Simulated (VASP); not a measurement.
# TePb (Fm-3m) in VASP: notebook

Runs on TePb. Level: PBE. Tasks: single point.

All numbers are computed with VASP 6.6.1; they aren't measurements. Logs are shortened: lines on timing, memory, paths and dates and some standing lists are left out, and cuts for length are marked.

### Step 1. The cell of the first run

The structure is cubic, space group Fm-3m (No. 225). The conventional cell has a = 6.570 Å, b = 6.570 Å, c = 6.570 Å, α = 90.00°, β = 90.00°, γ = 90.00°. Pb (site symmetry m-3m) has 6 Te at 3.28 Å within 4.3 Å. Te (site symmetry m-3m) has 6 Pb at 3.28 Å within 4.3 Å.

### Step 2. Single point, PBE

INCAR reads:

```
PREC = Accurate ; ENCUT = 500
EDIFF = 1E-6 ; ISMEAR = 0
SIGMA = 0.02 ; LREAL = F
LASPH = T ; NELM = 120
ALGO = Normal ; ISIF = 2
LWAVE = F ; LCHARG = F
GGA = PE ; NBANDS = 17
GGA_COMPAT = F
```

KPOINTS reads:

```
Automatic mesh
0
Gamma
  8 8 8
```

POSCAR reads:

```
TePb
1.0
    0.0000000000      3.2849854517      3.2849854517
    3.2849854517      0.0000000000      3.2849854517
    3.2849854517      3.2849854517      0.0000000000
Pb Te
1 1
Direct
    0.0000000000      0.0000000000      0.0000000000
    0.5000000000      0.5000000000      0.5000000000
```

Potentials or basis: VASP PAW PBE potentials, release 64 (Pb_d, Te).

Run with:

```sh
$ cat potpaw_PBE.64/Pb_d/POTCAR potpaw_PBE.64/Te/POTCAR > POTCAR
$ mpirun -np 1 vasp_std > vasp.out
```

OUTCAR:

```text
PREC = Accurate
   ENCUT = 500
   EDIFF = 1E-6
   ISMEAR = 0
   LREAL = F
   LASPH = T
   NELM = 120
   ISIF = 2
   GGA = PE

 ion  position               nearest neighbor table
   1  0.000  0.000  0.000-   2 3.28   2 3.28   2 3.28   2 3.28   2 3.28   2 3.28
   2  0.500  0.500  0.500-   1 3.28   1 3.28   1 3.28   1 3.28   1 3.28   1 3.28

  LATTYP: Found a face centered cubic cell.
 ALAT       =     6.5699709034

  Lattice vectors:

 A1 = (   0.0000000000,   3.2849854517,   3.2849854517)
 A2 = (   3.2849854517,   0.0000000000,   3.2849854517)
 A3 = (   3.2849854517,   3.2849854517,   0.0000000000)

Analysis of symmetry for initial positions (statically):
=====================================================================
 Subroutine PRICEL returns:
 Original cell was already a primitive cell.

 Routine SETGRP: Setting up the symmetry group for a
 face centered cubic supercell.

 Subroutine GETGRP returns: Found 48 space group operations
 (whereof 48 operations were pure point group operations)
 out of a pool of 48 trial point group operations.

The static configuration has the point symmetry O_h .

Analysis of symmetry for dynamics (positions and initial velocities):
=====================================================================
 Subroutine PRICEL returns:
 Original cell was already a primitive cell.

 Routine SETGRP: Setting up the symmetry group for a
 face centered cubic supercell.

 Subroutine GETGRP returns: Found 48 space group operations
 (whereof 48 operations were pure point group operations)
 out of a pool of 48 trial point group operations.

The dynamic configuration has the point symmetry O_h .

 Subroutine INISYM returns: Found 48 space group operations
 (whereof 48 operations are pure point group operations),
 and found     1 'primitive' translations

----------------------------------------------------------------------------------------

                                     Primitive cell

  volume of cell :      70.8974

  direct lattice vectors                    reciprocal lattice vectors
     0.000000000  3.284985452  3.284985452    -0.152207676  0.152207676  0.152207676
     3.284985452  0.000000000  3.284985452     0.152207676 -0.152207676  0.152207676
     3.284985452  3.284985452  0.000000000     0.152207676  0.152207676 -0.152207676

  length of vectors
     4.645670978  4.645670978  4.645670978     0.263631427  0.263631427  0.263631427

  position of ions in fractional coordinates (direct lattice)
     0.000000000  0.000000000  0.000000000
     0.500000000  0.500000000  0.500000000

  ion indices of the primitive-cell ions
   primitive index   ion index
                 1           1
                 2           2

----------------------------------------------------------------------------------------

 KPOINTS: Automatic mesh

Automatic generation of k-mesh.
 Grid dimensions read from file:
 generate k-points for:    8    8    8

 Generating k-lattice:

  Cartesian coordinates                     Fractional coordinates (reciprocal lattice)
    -0.019025959  0.019025959  0.019025959     0.125000000  0.000000000  0.000000000
     0.019025959 -0.019025959  0.019025959     0.000000000  0.125000000  0.000000000
     0.019025959  0.019025959 -0.019025959     0.000000000  0.000000000  0.125000000

  Length of vectors
     0.032953928  0.032953928  0.032953928

  Shift w.r.t. Gamma in fractional coordinates (k-lattice)
     0.000000000  0.000000000  0.000000000

 Subroutine IBZKPT returns following result:
 ===========================================

 Found     29 irreducible k-points:

 Following reciprocal coordinates:
            Coordinates               Weight
  0.000000  0.000000  0.000000      1.000000
  0.125000  0.000000  0.000000      8.000000
  0.250000  0.000000  0.000000      8.000000
  0.375000  0.000000  0.000000      8.000000
  0.500000  0.000000  0.000000      4.000000
  0.125000  0.125000  0.000000      6.000000
[... 16 lines left out ...]
  0.500000  0.250000  0.125000     48.000000
 -0.375000  0.250000  0.125000     24.000000
 [... further k-points ...]
   k-points           NKPTS =     29   k-points in BZ     NKDIM =     29   number of bands    NBANDS=     17
   number of dos      NEDOS =    301   number of ions     NIONS =      2
   total plane-waves  NPLWV =  46656
   dimension x,y,z NGX =    36 NGY =   36 NGZ =   36
   dimension x,y,z NGXF=    72 NGYF=   72 NGZF=   72
   ions per type =               1   1
   NGX,Y,Z   is equivalent  to a cutoff of  12.88, 12.88, 12.88 a.u.
   NGXF,Y,Z  is equivalent  to a cutoff of  25.77, 25.77, 25.77 a.u.
 SYSTEM =  unknown system
   PREC   = accura    normal or accurate (medium, high low for compatibility)
   ISTART =      0    job   : 0-new  1-cont  2-samecut
   ICHARG =      2    charge: 1-file 2-atom 10-const
   ISPIN  =      1    spin polarized calculation?
   LNONCOLLINEAR =      F non collinear calculations
   LSORBIT =      F    spin-orbit coupling
   LASPH  =      T    aspherical Exc in radial PAW
   ENCUT  =  500.0 eV  36.75 Ry    6.06 a.u.   8.47  8.47  8.47*2*pi/ulx,y,z
   NELM   =    120;   NELMIN=  2; NELMDL= -5     # of ELM steps
   EDIFF  = 0.1E-05   stopping-criterion for ELM
   LREAL  =      F    real-space projection
   EDIFFG = 0.1E-04   stopping-criterion for IOM
   NSW    =      0    number of steps for IOM
   IBRION =     -1    ionic relax: 0-MD 1-quasi-New 2-CG
   NFREE  =      0    steps in history (QN), initial steepest desc. (CG)
   ISIF   =      2    stress and relaxation
   ISYM   =      2    0-nonsym 1-usesym 2-fastsym
   POTIM  = 0.5000    time-step for ionic-motion
   TEBEG  =    0.0;   TEEND  =   0.0 temperature during run
   PSTRESS=    0.0 pullay stress
   NELECT =      20.0000    total number of electrons
   NUPDOWN=      -1.0000    fix difference up-down
   EMIN   =  10.00;   EMAX   =-10.00  energy-range for DOS
   EFERMI =   0.00;   METHOD = LEGACY
   ISMEAR =     0;   SIGMA  =   0.02  broadening in eV -4-tet -1-fermi 0-gaus
   EFERMI_NEDOS =   21; number of points for ismear=-14 and -15
   IALGO  =     38    algorithm
   IMIX   =      4    mixing-type and parameters
     AMIX     =   0.40;   BMIX     =  1.00
     AMIX_MAG =   1.60;   BMIX_MAG =  1.00
  volume/ion in A,a.u.               =      35.45       239.22
  Fermi-wavevector in a.u.,A,eV,Ry     =   1.073680  2.028960 15.684632  1.152788
  Thomas-Fermi vector in A             =   2.209486
   LORBIT       =      0    0 simple, 1 ext, 2 COOP (PROOUT), +10 PAW based schemes
   GGA     = PE    functional components
   LHFCALC =     F    Hartree Fock is set to
   AEXX    =    0.0000 exact exchange contribution
   IVDW    =     0    specifies the selected vdW correction
   LEPSILON=     F    determine dielectric tensor
   LRPA    =     F    only Hartree local field effects (RPA)
 non-spin polarized calculation
 Gauss-broadening in eV      SIGMA  =   0.02
  energy-cutoff  :      500.00
  volume of cell :       70.90
 maximum number of plane-waves:      1826
 NGX is ok and might be reduce to    36

 number of electron      19.9999999 magnetization

 Free energy of the ion-electron system (eV)
  ---------------------------------------------------
  ext. energy  EPLUGINS =         0.00000000
  ---------------------------------------------------
  free energy    TOTEN  =        -7.52302208 eV

  energy without entropy =       -7.52302208  energy(sigma->0) =       -7.52302208

 E-fermi :   5.0847     XC(G=0):  -9.0782

 val. band max:        4.9908778779   @ k =   0.5000   0.0000   0.0000
 cond. band min:       5.8239194682   @ k =   0.5000   0.0000   0.0000
 fundamental gap:      0.8330415903
 Fermi energy:         5.0847122395

 k-point     1 :       0.0000    0.0000    0.0000
  band No.  band energies     occupation
      1     -11.6505      2.00000
      2     -11.6505      2.00000
      3     -11.6449      2.00000
      4     -11.6449      2.00000
      5     -11.6449      2.00000
      6      -6.6207      2.00000
[... 9 lines left out ...]
     16      10.9065      0.00000
     17      12.4005      0.00000

 k-point     2 :       0.1250    0.0000    0.0000
  band No.  band energies     occupation
      1     -11.6519      2.00000
      2     -11.6519      2.00000
      3     -11.6445      2.00000
      4     -11.6431      2.00000
      5     -11.6431      2.00000
      6      -6.4961      2.00000
[... 9 lines left out ...]
     16      11.1874      0.00000
     17      13.3255      0.00000

 k-point     3 :       0.2500    0.0000    0.0000
  band No.  band energies     occupation
      1     -11.6561      2.00000
      2     -11.6561      2.00000
      3     -11.6437      2.00000
      4     -11.6380      2.00000
      5     -11.6380      2.00000
      6      -6.1394      2.00000
[... 9 lines left out ...]
     16      11.9582      0.00000
     17      15.0730      0.00000

 k-point     4 :       0.3750    0.0000    0.0000
  band No.  band energies     occupation
      1     -11.6604      2.00000
      2     -11.6604      2.00000
      3     -11.6429      2.00000
      4     -11.6328      2.00000
      5     -11.6328      2.00000
      6      -5.6332      2.00000
[... 9 lines left out ...]
     16      13.1411      0.00000
     17      15.4970      0.00000
[... 343 lines left out ...]
      1     -11.6671      2.00000
      2     -11.6513      2.00000
      3     -11.6457      2.00000
      4     -11.6350      2.00000
      5     -11.6337      2.00000
      6      -5.8497      2.00000
[... 9 lines left out ...]
     16      13.5752      0.00000
     17      13.9727      0.00000

 k-point    23 :       0.5000    0.2500    0.1250
  band No.  band energies     occupation
      1     -11.6712      2.00000
      2     -11.6546      2.00000
      3     -11.6426      2.00000
      4     -11.6336      2.00000
      5     -11.6304      2.00000
      6      -5.4068      2.00000
[... 9 lines left out ...]
     16      13.8962      0.00000
     17      14.9252      0.00000

 k-point    24 :      -0.3750    0.2500    0.1250
  band No.  band energies     occupation
      1     -11.6725      2.00000
      2     -11.6564      2.00000
      3     -11.6396      2.00000
      4     -11.6351      2.00000
      5     -11.6287      2.00000
      6      -5.1498      2.00000
[... 9 lines left out ...]
     16      14.7751      0.00000
     17      15.0527      0.00000

 [... further k-points ...]

------------------------ aborting loop because EDIFF is reached ----------------------------------------

  FORCE on cell =-STRESS in cart. coord.  units (eV):
  Direction    XX          YY          ZZ          XY          YZ          ZX
  --------------------------------------------------------------------------------------
  -------------------------------------------------------------------------------------
  Total       -0.0271599     -0.0271599     -0.0271599      0.0000000     -0.0000000     -0.0000000
  in kB       -0.6137742     -0.6137742     -0.6137742      0.0000000     -0.0000000     -0.0000000
  external PRESSURE =      -0.6137742 kB  Pullay stress =       0.0000000 kB

 VOLUME and BASIS-vectors are now :
 -----------------------------------------------------------------------------
  energy-cutoff  :      500.00
  volume of cell :       70.90
      direct lattice vectors                 reciprocal lattice vectors
     0.000000000  3.284985452  3.284985452    -0.152207676  0.152207676  0.152207676
     3.284985452  0.000000000  3.284985452     0.152207676 -0.152207676  0.152207676
     3.284985452  3.284985452  0.000000000     0.152207676  0.152207676 -0.152207676

 POSITION                                       TOTAL-FORCE (eV/Angst)
 -----------------------------------------------------------------------------------
      0.00000      0.00000      0.00000         0.000000      0.000000      0.000000
      3.28499      3.28499      3.28499        -0.000000     -0.000000     -0.000000
 -----------------------------------------------------------------------------------
    total drift:                               -0.000000      0.000000      0.000000

  FREE ENERGIE OF THE ION-ELECTRON SYSTEM (eV)
  ---------------------------------------------------
  free  energy   TOTEN  =        -7.5230220801 eV

  energy  without entropy=       -7.5230220801  energy(sigma->0) =       -7.52302208
```

Wall time 62 s (1 thread of Intel Xeon 8481C, shared host); peak memory 0.21 GiB.

Results:

```yaml
Free_energy: -7.5230 eV
Pressure: -0.1 GPa
Band_gap_on_the_k_mesh: 0.83 eV
```

Levels at points of the mesh, in eV from the valence-band top:
| k point | band 8 | band 9 | band 10 | band 11 | band 12 | band 13 |
| --- | --- | --- | --- | --- | --- | --- |
| (0.00, 0.00, 0.00) | -1.15 | -1.15 | -1.15 | 4.03 | 4.03 | 4.03 |
| (0.50, 0.00, 0.00) | -0.73 | -0.73 | 0.00 | 0.83 | 1.40 | 1.40 |
| (0.50, 0.50, 0.00) | -4.11 | -2.51 | -2.51 | 3.51 | 5.30 | 5.30 |

Caveat: spin-orbit coupling is left out, which moves the levels of the heavy elements. A k mesh can miss the band edges.

### Step 3. Single point, PBE

INCAR reads:

```
SYSTEM = TePb
PREC = Accurate
ENCUT = 500
EDIFF = 1E-6
ISMEAR = 0
SIGMA = 0.02
LREAL = .FALSE.
LASPH = .TRUE.
NELM = 120
ALGO = Normal
ISIF = 2
LWAVE = .FALSE.
LCHARG = .TRUE.
GGA = PE
LELF = .TRUE.
LVHAR = .TRUE.
NBANDS = 17
GGA_COMPAT = .FALSE.
```

KPOINTS reads:

```
Automatic mesh
0
G
  8 8 8
  0 0 0
```

POSCAR is that of step 2.

Potentials or basis: VASP PAW PBE potentials, release 64 (Pb_d, Te).

Run with:

```sh
$ cat potpaw_PBE.64/Pb_d/POTCAR potpaw_PBE.64/Te/POTCAR > POTCAR
$ mpirun -np 1 vasp_std > vasp.out
```

Wall time 56 s (1 thread of Intel Xeon 8481C, shared host); peak memory 0.21 GiB.

Results (log left out):

- Free energy: -7.5230 eV
- Pressure: -0.1 GPa
- Band gap on the k mesh: 0.83 eV

Levels at points of the mesh, in eV from the valence-band top:
```csv
k point,band 8,band 9,band 10,band 11,band 12,band 13
"(0.00, 0.00, 0.00)",-1.15,-1.15,-1.15,4.03,4.03,4.03
"(0.50, 0.00, 0.00)",-0.73,-0.73,0.00,0.83,1.40,1.40
"(0.50, 0.50, 0.00)",-4.11,-2.51,-2.51,3.51,5.30,5.30
```

Caveat: spin-orbit coupling is left out, which moves the levels of the heavy elements.
